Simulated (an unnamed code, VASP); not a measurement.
# S in VASP and in the unnamed code

File INCAR:

```
PREC = Accurate
ENCUT = 520
EDIFF = 1E-7
ISMEAR = 0
SIGMA = 0.15
LREAL = False
LASPH = True
NELM = 80
ALGO = Normal
ISIF = 2
LWAVE = False
LCHARG = False
GGA = PS
NBANDS = 9
```

The input KPOINTS:

```
Automatic mesh
0
Gamma
  20 20 20
```

Contents of POSCAR:

```
S
1.0
    0.0000000000      1.9943503440      2.0442091026
    1.9943503440      0.0000000000      2.0442091026
    1.9943503440      1.9943503440      0.0000000000
S
1
Direct
    0.0000000000      0.0000000000      0.0000000000
```

Input for the unnamed code:

```yaml
crystal:
  lattice:
    - [0.0, 1.994350344, 2.0442091026]
    - [1.994350344, 0.0, 2.0442091026]
    - [1.994350344, 1.994350344, 0.0]
  atoms:
    - { symbol: S, position: [0.0, 0.0, 0.0] }
basis:
  ecutwfc: 420
kpoints:
  mp_grid: { grid: [20, 20, 20] }
hamiltonian:
  xc: pbesol
scf:
  occupations: { method: gaussian, width: 0.15 }
output:
  forces: true
  stress: true
  eigenvalues: true
```

Change from the starting cell: strain +0.000 along x and y, +0.025 along z, atoms carried along.

Alike in both runs: task single point; functional PBEsol; k mesh 20 × 20 × 20; occupations gaussian, width 0.15 eV; no spin polarisation.

```csv
,VASP,unnamed code
version,VASP 6.6.1,unnamed code
potentials or method,"VASP PAW PBE potentials, release 64 (S)","scalar-relativistic, plane waves, PAW"
plane-wave cutoff (eV),520,420
valence electrons in the cell,6,6
```

The unnamed code gave:

| Quantity | Value |
| --- | --- |
| gap on the k mesh at the Fermi level (eV) | none |
| pressure (GPa) | -6.9 |
| traceless stress, the component that is largest in VASP (GPa) | 1.42 |

Q: Which values does VASP return?

A: gap on the k mesh at the Fermi level (eV): none; pressure (GPa): -6.9; traceless stress, the component that is largest in VASP (GPa): 1.41.

VASP's potentials were made for PBE, not for PBEsol. A gap of «none» marks a metal or a gap that the smearing closes.
